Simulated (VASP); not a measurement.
# BeS (Fm-3m) in VASP: notebook, part 2 of 2

VASP 6.6.1. The steps go on from the part before.

## Step 3: Single point, PBE

File INCAR:

```
  PREC = Accurate
  ENCUT = 600
  EDIFF = 1E-6
  ISMEAR = 0
  SIGMA = 0.01
  LREAL = F
  LASPH = T
  NELM = 120
  ALGO = Normal
  ISIF = 2
  LWAVE = F
  LCHARG = F
  GGA = PE
  NBANDS = 11
  GGA_COMPAT = F
```

File KPOINTS:

```
regular mesh
0
Gamma
  6 6 6
```

File POSCAR:

```
BeS
1.0
    0.0000000000      2.3172971951      2.3172971951
    2.3172971951      0.0000000000      2.3172971951
    2.3172971951      2.3172971951      0.0000000000
Be S
1 1
Direct
    0.0000000000      0.0000000000      0.0000000000
    0.5000000000      0.5000000000      0.5000000000
```

Potentials or basis: VASP PAW PBE potentials, release 64 (Be, S).

Command:

```bash
cat potpaw_PBE.64/Be/POTCAR potpaw_PBE.64/S/POTCAR > POTCAR
mpirun -np 1 vasp_std > vasp.out
```

OUTCAR:

```text
PREC = Accurate
   ENCUT = 600
   EDIFF = 1E-6
   ISMEAR = 0
   LREAL = F
   LASPH = T
   NELM = 120
   ISIF = 2
   GGA = PE

 ion  position               nearest neighbor table
   1  0.000  0.000  0.000-   2 2.32   2 2.32   2 2.32   2 2.32   2 2.32   2 2.32
   2  0.500  0.500  0.500-   1 2.32   1 2.32   1 2.32   1 2.32   1 2.32   1 2.32

  LATTYP: Found a face centered cubic cell.
 ALAT       =     4.6345943902

  Lattice vectors:

 A1 = (   0.0000000000,   2.3172971951,   2.3172971951)
 A2 = (   2.3172971951,   0.0000000000,   2.3172971951)
 A3 = (   2.3172971951,   2.3172971951,   0.0000000000)

Analysis of symmetry for initial positions (statically):
=====================================================================
 Subroutine PRICEL returns:
 Original cell was already a primitive cell.

 Routine SETGRP: Setting up the symmetry group for a
 face centered cubic supercell.

 Subroutine GETGRP returns: Found 48 space group operations
 (whereof 48 operations were pure point group operations)
 out of a pool of 48 trial point group operations.

The static configuration has the point symmetry O_h .

Analysis of symmetry for dynamics (positions and initial velocities):
=====================================================================
 Subroutine PRICEL returns:
 Original cell was already a primitive cell.

 Routine SETGRP: Setting up the symmetry group for a
 face centered cubic supercell.

 Subroutine GETGRP returns: Found 48 space group operations
 (whereof 48 operations were pure point group operations)
 out of a pool of 48 trial point group operations.

The dynamic configuration has the point symmetry O_h .

 Subroutine INISYM returns: Found 48 space group operations
 (whereof 48 operations are pure point group operations),
 and found     1 'primitive' translations

----------------------------------------------------------------------------------------

                                     Primitive cell

  volume of cell :      24.8872

  direct lattice vectors                    reciprocal lattice vectors
     0.000000000  2.317297195  2.317297195    -0.215768612  0.215768612  0.215768612
     2.317297195  0.000000000  2.317297195     0.215768612 -0.215768612  0.215768612
     2.317297195  2.317297195  0.000000000     0.215768612  0.215768612 -0.215768612

  length of vectors
     3.277153121  3.277153121  3.277153121     0.373722199  0.373722199  0.373722199

  position of ions in fractional coordinates (direct lattice)
     0.000000000  0.000000000  0.000000000
     0.500000000  0.500000000  0.500000000

  ion indices of the primitive-cell ions
   primitive index   ion index
                 1           1
                 2           2

----------------------------------------------------------------------------------------

 KPOINTS: regular mesh

Automatic generation of k-mesh.
 Grid dimensions read from file:
 generate k-points for:    6    6    6

 Generating k-lattice:

  Cartesian coordinates                     Fractional coordinates (reciprocal lattice)
    -0.035961435  0.035961435  0.035961435     0.166666667  0.000000000  0.000000000
     0.035961435 -0.035961435  0.035961435     0.000000000  0.166666667  0.000000000
     0.035961435  0.035961435 -0.035961435     0.000000000  0.000000000  0.166666667

  Length of vectors
     0.062287033  0.062287033  0.062287033

  Shift w.r.t. Gamma in fractional coordinates (k-lattice)
     0.000000000  0.000000000  0.000000000

 Subroutine IBZKPT returns following result:
 ===========================================

 Found     16 irreducible k-points:

 Following reciprocal coordinates:
            Coordinates               Weight
  0.000000  0.000000  0.000000      1.000000
  0.166667  0.000000  0.000000      8.000000
  0.333333  0.000000  0.000000      8.000000
  0.500000  0.000000  0.000000      4.000000
  0.166667  0.166667  0.000000      6.000000
  0.333333  0.166667  0.000000     24.000000
[... 8 lines left out ...]
 -0.333333  0.333333  0.166667     24.000000
 -0.333333  0.500000  0.166667     12.000000
   k-points           NKPTS =     16   k-points in BZ     NKDIM =     16   number of bands    NBANDS=     11
   number of dos      NEDOS =    301   number of ions     NIONS =      2
   total plane-waves  NPLWV =  21952
   dimension x,y,z NGX =    28 NGY =   28 NGZ =   28
   dimension x,y,z NGXF=    56 NGYF=   56 NGZF=   56
   ions per type =               1   1
   NGX,Y,Z   is equivalent  to a cutoff of  14.20, 14.20, 14.20 a.u.
   NGXF,Y,Z  is equivalent  to a cutoff of  28.41, 28.41, 28.41 a.u.
 SYSTEM =  unknown system
   PREC   = accura    normal or accurate (medium, high low for compatibility)
   ISTART =      0    job   : 0-new  1-cont  2-samecut
   ICHARG =      2    charge: 1-file 2-atom 10-const
   ISPIN  =      1    spin polarized calculation?
   LNONCOLLINEAR =      F non collinear calculations
   LSORBIT =      F    spin-orbit coupling
   LASPH  =      T    aspherical Exc in radial PAW
   ENCUT  =  600.0 eV  44.10 Ry    6.64 a.u.   6.55  6.55  6.55*2*pi/ulx,y,z
   NELM   =    120;   NELMIN=  2; NELMDL= -5     # of ELM steps
   EDIFF  = 0.1E-05   stopping-criterion for ELM
   LREAL  =      F    real-space projection
   EDIFFG = 0.1E-04   stopping-criterion for IOM
   NSW    =      0    number of steps for IOM
   IBRION =     -1    ionic relax: 0-MD 1-quasi-New 2-CG
   NFREE  =      0    steps in history (QN), initial steepest desc. (CG)
   ISIF   =      2    stress and relaxation
   ISYM   =      2    0-nonsym 1-usesym 2-fastsym
   POTIM  = 0.5000    time-step for ionic-motion
   TEBEG  =    0.0;   TEEND  =   0.0 temperature during run
   PSTRESS=    0.0 pullay stress
   NELECT =       8.0000    total number of electrons
   NUPDOWN=      -1.0000    fix difference up-down
   EMIN   =  10.00;   EMAX   =-10.00  energy-range for DOS
   EFERMI =   0.00;   METHOD = LEGACY
   ISMEAR =     0;   SIGMA  =   0.01  broadening in eV -4-tet -1-fermi 0-gaus
   EFERMI_NEDOS =   21; number of points for ismear=-14 and -15
   IALGO  =     38    algorithm
   IMIX   =      4    mixing-type and parameters
     AMIX     =   0.40;   BMIX     =  1.00
     AMIX_MAG =   1.60;   BMIX_MAG =  1.00
  volume/ion in A,a.u.               =      12.44        83.97
  Fermi-wavevector in a.u.,A,eV,Ry     =   1.121450  2.119232 17.111356  1.257649
  Thomas-Fermi vector in A             =   2.258103
   LORBIT       =      0    0 simple, 1 ext, 2 COOP (PROOUT), +10 PAW based schemes
   GGA     = PE    functional components
   LHFCALC =     F    Hartree Fock is set to
   AEXX    =    0.0000 exact exchange contribution
   IVDW    =     0    specifies the selected vdW correction
   LEPSILON=     F    determine dielectric tensor
   LRPA    =     F    only Hartree local field effects (RPA)
 non-spin polarized calculation
 Gauss-broadening in eV      SIGMA  =   0.01
  energy-cutoff  :      600.00
  volume of cell :       24.89
 maximum number of plane-waves:       869
 NGX is ok and might be reduce to    28
   NGX = 13   NGY = 13   NGZ = 13

 number of electron       7.9999999 magnetization

 Free energy of the ion-electron system (eV)
  ---------------------------------------------------
  ext. energy  EPLUGINS =         0.00000000
  ---------------------------------------------------
  free energy    TOTEN  =        -8.87905114 eV

  energy without entropy =       -8.87905114  energy(sigma->0) =       -8.87905114

 E-fermi :   6.6842     XC(G=0): -10.6056

 val. band max:        6.5926947818   @ k =  -0.1667   0.1667   0.0000
 cond. band min:       7.5732318925   @ k =   0.5000   0.5000   0.0000
 fundamental gap:      0.9805371107
 Fermi energy:         6.6842232204

 k-point     1 :       0.0000    0.0000    0.0000
  band No.  band energies     occupation
      1      -8.4869      2.00000
      2       6.3016      2.00000
      3       6.3016      2.00000
      4       6.3016      2.00000
      5      11.8831      0.00000
      6      15.4294      0.00000
      7      15.4294      0.00000
      8      15.4294      0.00000
      9      16.1770      0.00000
     10      16.1770      0.00000
     11      16.1770      0.00000
[... 197 lines left out ...]
 k-point    16 :      -0.3333    0.5000    0.1667
  band No.  band energies     occupation
      1      -5.1635      2.00000
      2       0.4490      2.00000
      3       2.1095      2.00000
      4       2.8163      2.00000
      5       9.7273      0.00000
      6      13.5252      0.00000
      7      14.2373      0.00000
      8      18.2014      0.00000
      9      18.9938      0.00000
     10      21.2072      0.00000
     11      24.7164      0.00000

------------------------ aborting loop because EDIFF is reached ----------------------------------------

  FORCE on cell =-STRESS in cart. coord.  units (eV):
  Direction    XX          YY          ZZ          XY          YZ          ZX
  --------------------------------------------------------------------------------------
  -------------------------------------------------------------------------------------
  Total       -0.0319255     -0.0319255     -0.0319255      0.0000000      0.0000000      0.0000000
  in kB       -2.0552903     -2.0552903     -2.0552903      0.0000000      0.0000000      0.0000000
  external PRESSURE =      -2.0552903 kB  Pullay stress =       0.0000000 kB

 VOLUME and BASIS-vectors are now :
 -----------------------------------------------------------------------------
  energy-cutoff  :      600.00
  volume of cell :       24.89
      direct lattice vectors                 reciprocal lattice vectors
     0.000000000  2.317297195  2.317297195    -0.215768612  0.215768612  0.215768612
     2.317297195  0.000000000  2.317297195     0.215768612 -0.215768612  0.215768612
     2.317297195  2.317297195  0.000000000     0.215768612  0.215768612 -0.215768612

 POSITION                                       TOTAL-FORCE (eV/Angst)
 -----------------------------------------------------------------------------------
      0.00000      0.00000      0.00000         0.000000      0.000000      0.000000
      2.31730      2.31730      2.31730        -0.000000     -0.000000     -0.000000
 -----------------------------------------------------------------------------------
    total drift:                                0.000000      0.000000      0.000000

  FREE ENERGIE OF THE ION-ELECTRON SYSTEM (eV)
  ---------------------------------------------------
  free  energy   TOTEN  =        -8.8790511417 eV

  energy  without entropy=       -8.8790511417  energy(sigma->0) =       -8.87905114
```

OSZICAR:

```text
N       E                     dE             d eps       ncg     rms          rms(c)
DAV:   1     0.229403654885E+02    0.22940E+02   -0.42367E+03   352   0.712E+02
DAV:   2    -0.759511952923E+01   -0.30535E+02   -0.29024E+02   460   0.124E+02
DAV:   3    -0.894978787866E+01   -0.13547E+01   -0.13507E+01   436   0.252E+01
DAV:   4    -0.895793075646E+01   -0.81429E-02   -0.81379E-02   462   0.237E+00
DAV:   5    -0.895797859187E+01   -0.47835E-04   -0.47833E-04   443   0.177E-01    0.631E+00
DAV:   6    -0.887957582712E+01    0.78403E-01   -0.19111E-01   408   0.182E+00    0.424E+00
DAV:   7    -0.887843330442E+01    0.11425E-02   -0.66710E-02   445   0.124E+00    0.164E+00
DAV:   8    -0.887905440035E+01   -0.62110E-03   -0.61900E-03   394   0.382E-01    0.293E-01
DAV:   9    -0.887903762638E+01    0.16774E-04   -0.15849E-04   434   0.803E-02    0.562E-02
DAV:  10    -0.887905014686E+01   -0.12520E-04   -0.21207E-05   444   0.262E-02    0.788E-03
DAV:  11    -0.887905114168E+01   -0.99481E-06   -0.49604E-06   414   0.121E-02
   1 F= -.88790511E+01 E0= -.88790511E+01  d E =-.129816E-39
```

Run time: 12 s. Hardware: 1 thread of Intel Xeon 8259CL, shared host; peak memory 0.15 GiB.

What came out:

- Free energy: -8.8791 eV
- Pressure: -0.2 GPa
- Band gap on the k mesh: 0.98 eV, indirect (least direct gap 4.14 eV)

A k mesh can miss the band edges.

## Step 4: Single point, PBE

File INCAR:

```
SYSTEM = BeS
ALGO = Normal
EDIFF = 1E-6
ENCUT = 600
GGA = PE
GGA_COMPAT = .FALSE.
ISIF = 2
ISMEAR = 0
LASPH = .TRUE.
LCHARG = .TRUE.
LELF = .TRUE.
LREAL = .FALSE.
LVHAR = .TRUE.
LWAVE = .FALSE.
NBANDS = 11
NELM = 120
PREC = Accurate
SIGMA = 0.01
```

File KPOINTS:

```
k-points
0
G
  6 6 6
  0 0 0
```

POSCAR is that of step 3.

Command:

```bash
cat potpaw_PBE.64/Be/POTCAR potpaw_PBE.64/S/POTCAR > POTCAR
mpirun -np 1 vasp_std > vasp.out
```

Run time: 13 s. Hardware: 1 thread of Intel Xeon 8259CL, shared host; peak memory 0.15 GiB.

The run converged. Its results:

```
Free energy            : -8.8791 eV
Pressure               : -0.2 GPa
Band gap on the k mesh : 0.98 eV, indirect (least direct gap 4.14 eV)
```

Levels at points of the mesh, in eV from the valence-band top:
```csv
k point,band 1,band 2,band 3,band 4,band 5,band 6,band 7,band 8,band 9
"(0.00, 0.00, 0.00)",-15.08,-0.29,-0.29,-0.29,5.29,8.84,8.84,8.84,9.58
"(0.50, 0.00, 0.00)",-12.82,-7.20,-0.50,-0.50,3.94,3.94,4.14,10.18,15.52
"(0.50, 0.50, 0.00)",-11.78,-6.76,-3.16,-3.16,0.98,4.34,11.77,11.77,13.58
```

A k mesh can miss the band edges. PBE gaps usually lie below the measured ones, often by a third to a half.
